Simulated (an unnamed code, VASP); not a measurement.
B2Br: VASP beside the unnamed code

```xyz
3
Lattice="3.5301 0.0000 0.0000 -1.7651 3.0572 0.0000 0.0000 0.0000 3.8045" Properties=species:S:1:pos:R:3 pbc="T T T"
B    -0.0002    2.0382    1.9022
B     1.7649    1.0190    1.9022
Br    0.0000    0.0000    0.0000
```

Alike in both runs: task single point; functional LDA; k mesh 6 × 6 × 5; occupations gaussian, width 0.02 eV; no spin polarisation.

|  | VASP | unnamed code |
| --- | --- | --- |
| version | VASP 6.6.1 | unnamed code |
| potentials or method | VASP PAW LDA potentials, release 64 (B, Br) | PAW plane waves |
| plane-wave cutoff (eV) | 500 | 420 |
| valence electrons in the cell | 13 | 13 |

```csv
,VASP,unnamed code,unnamed code less VASP
gap on the k mesh at the Fermi level (eV),none,none,-
pressure (GPa),-12.7,-12.8,-0.10
"traceless stress, the component that is largest in VASP (GPa)",22.55,22.59,+0.046
```

LDA's correlation is that of Perdew and Zunger in VASP and of Perdew and Wang (1992) in the unnamed code. A gap of «none» marks a metal or a gap that the smearing closes. The unnamed code's warnings: structure snapped to symmetry.

Cost of the runs:

|  | VASP | unnamed code |
| --- | --- | --- |
| wall time | not given | 0.84 s |
| run on | 1 core | 1 thread |
| processor | Intel Xeon 6975P-C (Granite Rapids) | Arm Neoverse V1 |
| launch command | `mpirun -np 1 vasp_std > vasp.out` | `dft run input.yaml --threads 1 --pin off --max-ram 2560MiB --backend cpu --events-out ev --progress --plain --runs-dir out` |

Each time is that of a single run on a shared host, so it is rough. A run may also have computed things that aren't shown. The unnamed code was a development build. These times show the scale of the cost.
